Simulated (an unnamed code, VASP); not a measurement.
Two plane-wave programs on ZnSe2

```xyz
3
Lattice="1.8470 1.0663 5.5783 -1.8470 1.0663 5.5783 0.0000 -2.1327 5.5783" Properties=species:S:1:pos:R:3 pbc="T T T"
Zn    0.0000    0.0000    0.0000
Se    0.0000    0.0000   12.5511
Se    0.0000    0.0000    4.1837
```

Alike in both runs: task relaxation of cell and atoms; functional PBE; k mesh 6 × 6 × 6; occupations gaussian, width 0.1 eV; no spin polarisation.

|  | VASP | unnamed code |
| --- | --- | --- |
| version | VASP 6.6.1 | unnamed code |
| potentials or method | VASP PAW PBE potentials, release 64 (Zn, Se), cutoff 600 eV | scalar-relativistic, plane waves, PAW |
| valence electrons in the cell | 24 | 44 |

```csv
,VASP,unnamed code,unnamed code less VASP
"gap on the k mesh at the Fermi level, each at its own relaxed structure (eV)",none,none,-
relaxed volume (Å³/atom),20.90,20.80,-0.094
relaxed cell length with the largest relative difference (Å),5.602,5.613,+0.0116
```

A gap of «none» marks a metal or a gap that the smearing closes. VASP's potentials hold 24 valence electrons a cell and the unnamed code's 44, so a difference there can come from the potentials and not from the codes.

Time and hardware:

- unnamed code: 22 s of wall time on 1 thread of an Arm Neoverse V1, started by `dft run input.yaml --threads 1 --pin off --max-ram 2560MiB --backend cpu --events-out ev --progress --plain --runs-dir out`.

Each run was timed once on a host shared with other jobs, which can slow it. The unnamed code's time covers its whole relaxation, of 6 steps. The unnamed code was a development build.
